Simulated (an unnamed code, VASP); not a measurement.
## Two plane-wave programs on P

The input INCAR:

```
SYSTEM = P
ALGO = Normal ; DIPOL = 0.5 0.5 0.500
EDIFF = 1E-7 ; ENCUT = 520
GGA = PE ; IDIPOL = 3
ISIF = 2 ; ISMEAR = 0
LASPH = .TRUE. ; LCHARG = .TRUE.
LDIPOL = .TRUE. ; LELF = .TRUE.
LREAL = .FALSE. ; LVACPOTAV = .TRUE.
LVHAR = .TRUE. ; LWAVE = .FALSE.
NBANDS = 42 ; NELM = 100
PREC = Accurate ; SIGMA = 0.05
```

The input KPOINTS:

```
k-points
0
G
  1 6 1
  0 0 0
```

The input POSCAR:

```
P
1.0
    3.3104324780      0.0000000000      0.0000000000
   -1.6552162390      5.6427178935      0.0000000000
    0.0000000000      0.0000000000     27.8868311752
P
12
Direct
    0.9059292215      0.8118584429      0.2689441462
    0.4059292215      0.8118584429      0.3224604204
    0.5940707785      0.1881415571      0.3506632329
    0.0940707785      0.1881415571      0.4041795071
    0.9059292215      0.8118584429      0.4323823195
    0.4059292215      0.8118584429      0.4858985938
    0.5940707785      0.1881415571      0.5141014062
    0.0940707785      0.1881415571      0.5676176805
    0.9059292215      0.8118584429      0.5958204929
    0.4059292215      0.8118584429      0.6493367671
    0.5940707785      0.1881415571      0.6775395796
    0.0940707785      0.1881415571      0.7310558538
```

Input for the unnamed code:

```yaml
crystal:
  lattice:
    - [3.310432478, 0.0, 0.0]
    - [-1.655216239, 5.6427178935, 0.0]
    - [0.0, 0.0, 27.8868311752]
  atoms:
    - { symbol: P, position: [0.9059292215, 0.8118584429, 0.2689441462] }
    - { symbol: P, position: [0.4059292215, 0.8118584429, 0.3224604204] }
    - { symbol: P, position: [0.5940707785, 0.1881415571, 0.3506632329] }
    - { symbol: P, position: [0.0940707785, 0.1881415571, 0.4041795071] }
    - { symbol: P, position: [0.9059292215, 0.8118584429, 0.4323823195] }
    - { symbol: P, position: [0.4059292215, 0.8118584429, 0.4858985938] }
    - { symbol: P, position: [0.5940707785, 0.1881415571, 0.5141014062] }
    - { symbol: P, position: [0.0940707785, 0.1881415571, 0.5676176805] }
    - { symbol: P, position: [0.9059292215, 0.8118584429, 0.5958204929] }
    - { symbol: P, position: [0.4059292215, 0.8118584429, 0.6493367671] }
    - { symbol: P, position: [0.5940707785, 0.1881415571, 0.6775395796] }
    - { symbol: P, position: [0.0940707785, 0.1881415571, 0.7310558538] }
basis:
  ecutwfc: 420
kpoints:
  mp_grid: { grid: [1, 6, 1] }
hamiltonian:
  xc: pbe
scf:
  occupations: { method: gaussian, width: 0.05 }
output:
  forces: true
  stress: true
  eigenvalues: true
efield:
  axis: 3
  dipole_correction: true
  ramp_width: 0.04
```

Alike in both runs: task single point; functional PBE; k mesh 1 × 6 × 1; occupations gaussian, width 0.05 eV; no spin polarisation.

|  | VASP | unnamed code |
| --- | --- | --- |
| version | VASP 6.6.1 | unnamed code |
| potentials or method | VASP PAW PBE potentials, release 64 (P) | scalar-relativistic, plane waves, PAW |
| plane-wave cutoff (eV) | 520 | 420 |
| valence electrons in the cell | 60 | 60 |

VASP gave:

| Property | Result |
| --- | --- |
| gap on the k mesh at the Fermi level (eV) | 0.23 |
| least direct gap on the mesh (eV) | 0.40 |
| rms of the force components (eV/Å) | 0.551 |

Q: Which values does the unnamed code return?

A: gap on the k mesh at the Fermi level (eV): 0.23; least direct gap on the mesh (eV): 0.40; rms of the force components (eV/Å): 0.542.

Atom by atom the forces differ by 0.027 eV/Å (rms over components).

How long it took:

|  | unnamed code | VASP |
| --- | --- | --- |
| wall time | 10 s | not given |
| run on | 1 thread | 1 core |
| processor | Intel Xeon Platinum 8259CL (Skylake/Cascade Lake) | Intel Xeon 8259CL |
| launch command | `dft run input.yaml --threads 1 --pin off --max-ram 2560MiB --backend cpu --events-out ev --progress --plain --runs-dir out` | `mpirun -np 1 vasp_std > vasp.out` |

Each time is that of a single run on a host shared with other jobs, which can slow it. A time includes anything else that the run computed. The unnamed code was a development build.
